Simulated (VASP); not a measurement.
Here is a VASP 6.6.1 calculation.

The input POSCAR:

```
CsPbBr3
1.0
    5.8700000000      0.0000000000      0.0000000000
    0.0000000000      5.8700000000      0.0000000000
    0.0000000000      0.0000000000      5.8700000000
Pb Cs Br
1 1 3
Direct
    0.5000000000      0.5000000000      0.5000000000
    0.0000000000      0.0000000000      0.0000000000
    0.5000000000      0.5000000000      0.0000000000
    0.5000000000      0.0000000000      0.5000000000
    0.0000000000      0.5000000000      0.5000000000
```

Contents of INCAR.step1:

```
PREC = Accurate ; ENCUT = 520
EDIFF = 1E-5 ; ISMEAR = -1
SIGMA = 0.05 ; LREAL = F
LASPH = T ; NELM = 60
ALGO = Normal ; ISIF = 2
LWAVE = T ; NBANDS = 30
GGA = PE ; KPAR = 4
```

The input INCAR.step2:

```
PREC = Accurate ; ENCUT = 520
EDIFF = 1E-6 ; ISMEAR = -1
SIGMA = 0.05 ; LREAL = F
LASPH = T ; NELM = 60
ALGO = Normal ; ISIF = 2
LWAVE = F ; LCHARG = T
GGA = PE ; LHFCALC = T
AEXX = 0.25 ; PRECFOCK = Fast
LVHAR = T ; NBANDS = 30
ISTART = 1 ; KPAR = 4
```

Contents of KPOINTS:

```
regular mesh
0
Gamma
  4 4 4
```

Potentials or basis: VASP PAW PBE potentials, release 64 (Pb_d, Cs_sv, Br).

Command:

```bash
$ cat potpaw_PBE.64/Pb_d/POTCAR potpaw_PBE.64/Cs_sv/POTCAR potpaw_PBE.64/Br/POTCAR > POTCAR
$ cp INCAR.step1 INCAR
$ mpirun -np 4 vasp_std > vasp.out
$ cp INCAR.step2 INCAR
$ mpirun -np 4 vasp_std > vasp.out
```

(1) What does it give for the band gap on the k mesh?

(2) Predict the pressure.

Results:

(1) 2.76 eV.

(2) 1.1 GPa.

Caveat: the PAW data sets were made with another functional, which shifts forces and pressure a little; spin-orbit coupling is left out, which moves the levels of the heavy elements.

Cost: the PBE0 single point behind this (5 atoms in its input) took 17 min of wall time on 4 MPI ranks of Intel Xeon Platinum 8488C (Sapphire Rapids). The host was shared with other jobs, which can slow a run.
